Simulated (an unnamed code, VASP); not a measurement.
Two plane-wave programs on AlN

Contents of INCAR:

```
SYSTEM = AlN
PREC = Accurate
ENCUT = 520
EDIFF = 1E-6
ISMEAR = 0
SIGMA = 0.02
LREAL = .False.
LASPH = .True.
NELM = 100
ALGO = Normal
ISIF = 2
LWAVE = .False.
LCHARG = .False.
IBRION = 2
NSW = 60
EDIFFG = -0.002
```

The input KPOINTS:

```
Automatic mesh
0
Gamma
  10 10 10
  0 0 0
```

The input POSCAR:

```
AlN
1.0
    0.0000000000      2.1847547396      2.1847547396
    2.1847547396      0.0000000000      2.1847547396
    2.1847547396      2.1847547396      0.0000000000
Al N
1 1
Direct
    0.0000000000      0.0000000000      0.0000000000
    0.2500000000      0.2500000000      0.2500000000
```

Input for the unnamed code:

```yaml
crystal:
  lattice:
    - [0.0, 2.1847547396, 2.1847547396]
    - [2.1847547396, 0.0, 2.1847547396]
    - [2.1847547396, 2.1847547396, 0.0]
  atoms:
    - { symbol: Al, position: [0.0, 0.0, 0.0] }
    - { symbol: "N", position: [0.25, 0.25, 0.25] }
basis:
  ecutwfc: 420
kpoints:
  mp_grid: { grid: [10, 10, 10] }
hamiltonian:
  xc: lda
  pseudopotentials: { kind: paw, paw: { folder: soft_1 } }
scf:
  occupations: { method: gaussian, width: 0.02 }
output:
  forces: true
  stress: true
  eigenvalues: true
relax:
  adjacent_minimum: "off"
  f_tol: 0.002
  max_steps: 40
```

Change from the starting cell: strained cell.

Alike in both runs: task relaxation of the atoms; functional LDA; k mesh 10 × 10 × 10; occupations gaussian, width 0.02 eV; no spin polarisation.

|  | VASP | unnamed code |
| --- | --- | --- |
| version | VASP 6.6.1 | unnamed code |
| potentials or method | VASP PAW LDA potentials, release 64 (Al, N), cutoff 520 eV | scalar-relativistic, plane waves, PAW |
| valence electrons in the cell | 8 | 8 |

```csv
,VASP,unnamed code,unnamed code less VASP
"gap on the k mesh at the Fermi level, each at its own relaxed structure (eV)",3.22,3.24,+0.018
```

LDA's correlation is that of Perdew and Zunger in VASP and of Perdew and Wang (1992) in the unnamed code. The unnamed code's warnings: stress scf threshold loose.

Noted on VASP's run: the relaxation stopped at its first step, so nothing moved.

Time and hardware:

|  | unnamed code | VASP |
| --- | --- | --- |
| wall time | 0.99 s | not given |
| run on | 2 threads | 1 core |
| processor | AMD EPYC 7R43 (Zen 3) | Intel Xeon 8259CL |
| launch command | `dft run input.yaml --threads 2 --pin off --max-ram 6144MiB --backend cpu --events-out ev --progress --plain --runs-dir out` | `mpirun -np 1 vasp_std > vasp.out` |

Each run was timed once on a shared host, so it is rough. The unnamed code's time covers its whole relaxation. The unnamed code was a development build.
